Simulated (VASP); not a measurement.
# MgO (Fm-3m) in VASP: settings compared

The runs below take MgO through single point, with LDA, PBE.

Everything below comes from runs of VASP 6.6.1. Logs are shortened: lines on timing, memory, paths and dates and some standing lists are left out, and cuts for length are marked.

## Step 1: The cell of the first run

Symmetry: Fm-3m, No. 225, cubic system. The conventional cell has a = 4.194 Å, b = 4.194 Å, c = 4.194 Å, α = 90.00°, β = 90.00°, γ = 90.00°. Within 2.8 Å of Mg (site symmetry m-3m) lie 6 O at 2.10 Å. Within 2.8 Å of O (site symmetry m-3m) lie 6 Mg at 2.10 Å.

## Step 2: Single point, LDA

File INCAR:

```
SYSTEM = MgO
PREC     = Accurate       ! precision mode
ENCUT    = 600            ! plane-wave cutoff, eV
EDIFF    = 1E-6           ! SCF threshold, eV
ISMEAR   = 0              ! smearing method
SIGMA    = 0.01           ! smearing width, eV
LREAL    = .FALSE.        ! projectors in reciprocal space
LASPH    = .TRUE.         ! aspherical terms in the spheres
NELM     = 120            ! most SCF steps
ALGO     = Normal         ! electronic algorithm
ISIF     = 2              ! what is computed and relaxed
LWAVE    = .FALSE.        ! write WAVECAR
LCHARG   = .FALSE.        ! write CHGCAR
NBANDS   = 11             ! bands
GGA_COMPAT= .FALSE.
```

File KPOINTS:

```
regular mesh
0
G
  9 9 9
  0 0 0
```

File POSCAR:

```
MgO
1.0
    0.0000000000      2.0970010000      2.0970010000
    2.0970010000      0.0000000000      2.0970010000
    2.0970010000      2.0970010000      0.0000000000
Mg O
1 1
Direct
    0.0000000000      0.0000000000      0.0000000000
    0.5000000000      0.5000000000      0.5000000000
```

Potentials or basis: VASP PAW LDA potentials, release 64 (Mg, O).

The run is started by

```
> cat potpaw_LDA.64/Mg/POTCAR potpaw_LDA.64/O/POTCAR > POTCAR
> mpirun -np 1 vasp_std > vasp.out
```

OUTCAR:

```text
SYSTEM = MgO
   PREC = Accurate
   ENCUT = 600
   EDIFF = 1E-6
   ISMEAR = 0
   LREAL = .FALSE.
   LASPH = .TRUE.
   NELM = 120
   ISIF = 2

 ion  position               nearest neighbor table
   1  0.000  0.000  0.000-   2 2.10   2 2.10   2 2.10   2 2.10   2 2.10   2 2.10
   2  0.500  0.500  0.500-   1 2.10   1 2.10   1 2.10   1 2.10   1 2.10   1 2.10

  LATTYP: Found a face centered cubic cell.
 ALAT       =     4.1940020000

  Lattice vectors:

 A1 = (   0.0000000000,   2.0970010000,   2.0970010000)
 A2 = (   2.0970010000,   0.0000000000,   2.0970010000)
 A3 = (   2.0970010000,   2.0970010000,   0.0000000000)

Analysis of symmetry for initial positions (statically):
=====================================================================
 Subroutine PRICEL returns:
 Original cell was already a primitive cell.

 Routine SETGRP: Setting up the symmetry group for a
 face centered cubic supercell.

 Subroutine GETGRP returns: Found 48 space group operations
 (whereof 48 operations were pure point group operations)
 out of a pool of 48 trial point group operations.

The static configuration has the point symmetry O_h .

Analysis of symmetry for dynamics (positions and initial velocities):
=====================================================================
 Subroutine PRICEL returns:
 Original cell was already a primitive cell.

 Routine SETGRP: Setting up the symmetry group for a
 face centered cubic supercell.

 Subroutine GETGRP returns: Found 48 space group operations
 (whereof 48 operations were pure point group operations)
 out of a pool of 48 trial point group operations.

The dynamic configuration has the point symmetry O_h .

 Subroutine INISYM returns: Found 48 space group operations
 (whereof 48 operations are pure point group operations),
 and found     1 'primitive' translations

----------------------------------------------------------------------------------------

                                     Primitive cell

  volume of cell :      18.4428

  direct lattice vectors                    reciprocal lattice vectors
     0.000000000  2.097001000  2.097001000    -0.238435747  0.238435747  0.238435747
     2.097001000  0.000000000  2.097001000     0.238435747 -0.238435747  0.238435747
     2.097001000  2.097001000  0.000000000     0.238435747  0.238435747 -0.238435747

  length of vectors
     2.965607255  2.965607255  2.965607255     0.412982828  0.412982828  0.412982828

  position of ions in fractional coordinates (direct lattice)
     0.000000000  0.000000000  0.000000000
     0.500000000  0.500000000  0.500000000

  ion indices of the primitive-cell ions
   primitive index   ion index
                 1           1
                 2           2

----------------------------------------------------------------------------------------

 KPOINTS: regular mesh

Automatic generation of k-mesh.
 Grid dimensions read from file:
 generate k-points for:    9    9    9

 Generating k-lattice:

  Cartesian coordinates                     Fractional coordinates (reciprocal lattice)
    -0.026492861  0.026492861  0.026492861     0.111111111  0.000000000  0.000000000
     0.026492861 -0.026492861  0.026492861     0.000000000  0.111111111  0.000000000
     0.026492861  0.026492861 -0.026492861     0.000000000  0.000000000  0.111111111

  Length of vectors
     0.045886981  0.045886981  0.045886981

  Shift w.r.t. Gamma in fractional coordinates (k-lattice)
     0.000000000  0.000000000  0.000000000

 Subroutine IBZKPT returns following result:
 ===========================================

 Found     35 irreducible k-points:

 Following reciprocal coordinates:
            Coordinates               Weight
  0.000000  0.000000  0.000000      1.000000
  0.111111  0.000000  0.000000      8.000000
  0.222222  0.000000  0.000000      8.000000
  0.333333  0.000000  0.000000      8.000000
  0.444444  0.000000  0.000000      8.000000
  0.111111  0.111111  0.000000      6.000000
[... 16 lines left out ...]
 -0.333333  0.333333  0.000000     12.000000
  0.444444  0.444444  0.000000      6.000000
 [... further k-points ...]
   k-points           NKPTS =     35   k-points in BZ     NKDIM =     35   number of bands    NBANDS=     11
   number of dos      NEDOS =    301   number of ions     NIONS =      2
   total plane-waves  NPLWV =  13824
   dimension x,y,z NGX =    24 NGY =   24 NGZ =   24
   dimension x,y,z NGXF=    48 NGYF=   48 NGZF=   48
   ions per type =               1   1
   NGX,Y,Z   is equivalent  to a cutoff of  13.45, 13.45, 13.45 a.u.
   NGXF,Y,Z  is equivalent  to a cutoff of  26.91, 26.91, 26.91 a.u.
 SYSTEM =  MgO
   PREC   = accura    normal or accurate (medium, high low for compatibility)
   ISTART =      0    job   : 0-new  1-cont  2-samecut
   ICHARG =      2    charge: 1-file 2-atom 10-const
   ISPIN  =      1    spin polarized calculation?
   LNONCOLLINEAR =      F non collinear calculations
   LSORBIT =      F    spin-orbit coupling
   LASPH  =      T    aspherical Exc in radial PAW
   ENCUT  =  600.0 eV  44.10 Ry    6.64 a.u.   5.92  5.92  5.92*2*pi/ulx,y,z
   NELM   =    120;   NELMIN=  2; NELMDL= -5     # of ELM steps
   EDIFF  = 0.1E-05   stopping-criterion for ELM
   LREAL  =      F    real-space projection
   EDIFFG = 0.1E-04   stopping-criterion for IOM
   NSW    =      0    number of steps for IOM
   IBRION =     -1    ionic relax: 0-MD 1-quasi-New 2-CG
   NFREE  =      0    steps in history (QN), initial steepest desc. (CG)
   ISIF   =      2    stress and relaxation
   ISYM   =      2    0-nonsym 1-usesym 2-fastsym
   POTIM  = 0.5000    time-step for ionic-motion
   TEBEG  =    0.0;   TEEND  =   0.0 temperature during run
   PSTRESS=    0.0 pullay stress
   NELECT =       8.0000    total number of electrons
   NUPDOWN=      -1.0000    fix difference up-down
   EMIN   =  10.00;   EMAX   =-10.00  energy-range for DOS
   EFERMI =   0.00;   METHOD = LEGACY
   ISMEAR =     0;   SIGMA  =   0.01  broadening in eV -4-tet -1-fermi 0-gaus
   EFERMI_NEDOS =   21; number of points for ismear=-14 and -15
   IALGO  =     38    algorithm
   IMIX   =      4    mixing-type and parameters
     AMIX     =   0.40;   BMIX     =  1.00
     AMIX_MAG =   1.60;   BMIX_MAG =  1.00
  volume/ion in A,a.u.               =       9.22        62.23
  Fermi-wavevector in a.u.,A,eV,Ry     =   1.239261  2.341864 20.895397  1.535768
  Thomas-Fermi vector in A             =   2.373752
   LORBIT       =      0    0 simple, 1 ext, 2 COOP (PROOUT), +10 PAW based schemes
   GGA     = CA    functional components
   LHFCALC =     F    Hartree Fock is set to
   AEXX    =    0.0000 exact exchange contribution
   IVDW    =     0    specifies the selected vdW correction
   LEPSILON=     F    determine dielectric tensor
   LRPA    =     F    only Hartree local field effects (RPA)
 non-spin polarized calculation
 Gauss-broadening in eV      SIGMA  =   0.01
  energy-cutoff  :      600.00
  volume of cell :       18.44
 maximum number of plane-waves:       625
   NGX = 11   NGY = 11   NGZ = 11

 number of electron       8.0000004 magnetization

 Free energy of the ion-electron system (eV)
  ---------------------------------------------------
  ext. energy  EPLUGINS =         0.00000000
  ---------------------------------------------------
  free energy    TOTEN  =       -13.43788456 eV

  energy without entropy =      -13.43788456  energy(sigma->0) =      -13.43788456

 E-fermi :   3.0610     XC(G=0): -11.6540

 val. band max:        2.9766889350   @ k =   0.0000   0.0000   0.0000
 cond. band min:       7.7612505156   @ k =   0.0000   0.0000   0.0000
 fundamental gap:      4.7845615806
 Fermi energy:         3.0609882998

 k-point     1 :       0.0000    0.0000    0.0000
  band No.  band energies     occupation
      1     -14.0926      2.00000
      2       2.9767      2.00000
      3       2.9767      2.00000
      4       2.9767      2.00000
      5       7.7613      0.00000
      6      18.5745      0.00000
      7      18.5745      0.00000
      8      18.5745      0.00000
      9      22.6327      0.00000
     10      24.2922      0.00000
     11      24.2922      0.00000

 k-point     2 :       0.1111    0.0000    0.0000
  band No.  band energies     occupation
      1     -13.9543      2.00000
      2       2.1819      2.00000
      3       2.8904      2.00000
      4       2.8904      2.00000
      5       8.5058      0.00000
      6      17.1542      0.00000
      7      18.8706      0.00000
      8      18.8706      0.00000
      9      23.4471      0.00000
     10      23.4471      0.00000
     11      24.5143      0.00000

 k-point     3 :       0.2222    0.0000    0.0000
  band No.  band energies     occupation
      1     -13.5810      2.00000
      2       0.6466      2.00000
      3       2.6808      2.00000
      4       2.6808      2.00000
      5       9.8013      0.00000
      6      15.6280      0.00000
      7      19.3899      0.00000
      8      19.3899      0.00000
      9      22.8474      0.00000
     10      22.8474      0.00000
     11      25.0059      0.00000

 k-point     4 :       0.3333    0.0000    0.0000
  band No.  band energies     occupation
      1     -13.1062      2.00000
      2      -0.7900      2.00000
      3       2.4554      2.00000
      4       2.4554      2.00000
      5      10.6082      0.00000
      6      15.1972      0.00000
      7      19.3734      0.00000
      8      19.3734      0.00000
      9      23.6959      0.00000
     10      23.6959      0.00000
     11      24.2716      0.00000
[... 239 lines left out ...]
 k-point    22 :      -0.4444    0.3333    0.0000
  band No.  band energies     occupation
      1     -12.4456      2.00000
      2      -0.8132      2.00000
      3       0.5493      2.00000
      4       1.7799      2.00000
      5      12.7779      0.00000
      6      14.3090      0.00000
      7      15.5957      0.00000
      8      20.9700      0.00000
      9      21.2337      0.00000
     10      28.3902      0.00000
     11      29.9576      0.00000

 k-point    23 :      -0.3333    0.3333    0.0000
  band No.  band energies     occupation
      1     -12.4603      2.00000
      2      -0.3493      2.00000
      3      -0.1886      2.00000
      4       1.9417      2.00000
      5      13.1675      0.00000
      6      15.0901      0.00000
      7      15.3686      0.00000
      8      20.5803      0.00000
      9      21.7012      0.00000
     10      26.0293      0.00000
     11      30.3386      0.00000

 k-point    24 :       0.4444    0.4444    0.0000
  band No.  band energies     occupation
      1     -12.4842      2.00000
      2      -1.1545      2.00000
      3       1.6207      2.00000
      4       1.6207      2.00000
      5      11.9837      0.00000
      6      12.8139      0.00000
      7      16.0065      0.00000
      8      21.7129      0.00000
      9      21.7129      0.00000
     10      28.5347      0.00000
     11      29.3225      0.00000

 [... further k-points ...]

------------------------ aborting loop because EDIFF is reached ----------------------------------------

  FORCE on cell =-STRESS in cart. coord.  units (eV):
  Direction    XX          YY          ZZ          XY          YZ          ZX
  --------------------------------------------------------------------------------------
  -------------------------------------------------------------------------------------
  Total       -0.6936961     -0.6936961     -0.6936961      0.0000000      0.0000000      0.0000000
  in kB      -60.2634449    -60.2634449    -60.2634449      0.0000000      0.0000000      0.0000000
  external PRESSURE =     -60.2634449 kB  Pullay stress =       0.0000000 kB

 VOLUME and BASIS-vectors are now :
 -----------------------------------------------------------------------------
  energy-cutoff  :      600.00
  volume of cell :       18.44
      direct lattice vectors                 reciprocal lattice vectors
     0.000000000  2.097001000  2.097001000    -0.238435747  0.238435747  0.238435747
     2.097001000  0.000000000  2.097001000     0.238435747 -0.238435747  0.238435747
     2.097001000  2.097001000  0.000000000     0.238435747  0.238435747 -0.238435747

 POSITION                                       TOTAL-FORCE (eV/Angst)
 -----------------------------------------------------------------------------------
      0.00000      0.00000      0.00000        -0.000000      0.000000     -0.000000
      2.09700      2.09700      2.09700         0.000000     -0.000000      0.000000
 -----------------------------------------------------------------------------------
    total drift:                               -0.000000     -0.000000      0.000000

  FREE ENERGIE OF THE ION-ELECTRON SYSTEM (eV)
  ---------------------------------------------------
  free  energy   TOTEN  =       -13.4378845562 eV

  energy  without entropy=      -13.4378845562  energy(sigma->0) =      -13.43788456
```

Run time: 5.6 s. Hardware: 1 thread of Intel Xeon (Emerald Rapids), shared host; peak memory 0.13 GiB.

What came out:

| Item | Value |
| --- | --- |
| Free energy | -13.4379 eV |
| Pressure | -6.0 GPa |
| Band gap on the k mesh | 4.78 eV |

Levels at points of the mesh, in eV from the valence-band top:
| k point | band 2 | band 3 | band 4 | band 5 | band 6 | band 7 |
| --- | --- | --- | --- | --- | --- | --- |
| (0.00, 0.00, 0.00) | 0.00 | 0.00 | 0.00 | 4.78 | 15.60 | 15.60 |

Caveat: the cell stands under tension.

## Step 3: Single point, PBE

File INCAR:

```
SYSTEM = MgO
PREC = Accurate
ENCUT = 600
EDIFF = 1E-6
ISMEAR = 0
SIGMA = 0.01
LREAL = .FALSE.
LASPH = .TRUE.
NELM = 120
ALGO = Normal
ISIF = 2
LWAVE = .FALSE.
LCHARG = .FALSE.
GGA = PE
NBANDS = 11
GGA_COMPAT = .FALSE.
```

File KPOINTS:

```
Automatic mesh
0
G
  9 9 9
  0 0 0
```

POSCAR is that of step 2.

Potentials or basis: VASP PAW PBE potentials, release 64 (Mg, O).

The run is started by

```
> cat potpaw_PBE.64/Mg/POTCAR potpaw_PBE.64/O/POTCAR > POTCAR
> mpirun -np 1 vasp_std > vasp.out
```

Wall time 7.8 s (1 thread of Intel Xeon (Emerald Rapids), shared host); peak memory 0.14 GiB.

It converged, with:

| Item | Value |
| --- | --- |
| Free energy | -11.9011 eV |
| Pressure | 5.9 GPa |
| Band gap on the k mesh | 4.85 eV |

Levels at points of the mesh, in eV from the valence-band top:
| k point | band 2 | band 3 | band 4 | band 5 | band 6 | band 7 |
| --- | --- | --- | --- | --- | --- | --- |
| (0.00, 0.00, 0.00) | 0.00 | 0.00 | 0.00 | 4.85 | 15.88 | 15.88 |

Caveat: the cell stands under pressure.

(Continued in part 2 of 2.)
